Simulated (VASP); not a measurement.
A run of VASP 6.6.1:

The input INCAR:

```
ALGO = Normal
EDIFF = 1E-6
ENCUT = 500
GGA_COMPAT = F
ISIF = 2
ISMEAR = 0
LASPH = T
LCHARG = T
LELF = T
LREAL = F
LVHAR = T
LWAVE = F
NBANDS = 13
NELM = 120
PREC = Accurate
SIGMA = 0.1
```

File KPOINTS:

```
k-points
0
Gamma
  8 8 8
```

Contents of POSCAR:

```
W
1.0
    0.0000000000      1.9958246225      1.9958246225
    1.9958246225      0.0000000000      1.9958246225
    1.9958246225      1.9958246225      0.0000000000
W
1
Direct
    0.0000000000      0.0000000000      0.0000000000
```

Potentials or basis: VASP PAW LDA potentials, release 64 (W_sv).

Run with:

```bash
$ cat potpaw_LDA.64/W_sv/POTCAR > POTCAR
$ mpirun -np 1 vasp_std > vasp.out
```

Hardware: 1 thread of Intel Xeon 8481C (shared host).

Estimate the wall time of this run.

It took 5 s on 1 thread of Intel Xeon 8481C, on a shared host, peak memory 0.13 GiB. Counts: scf iterations 11, k points 29.
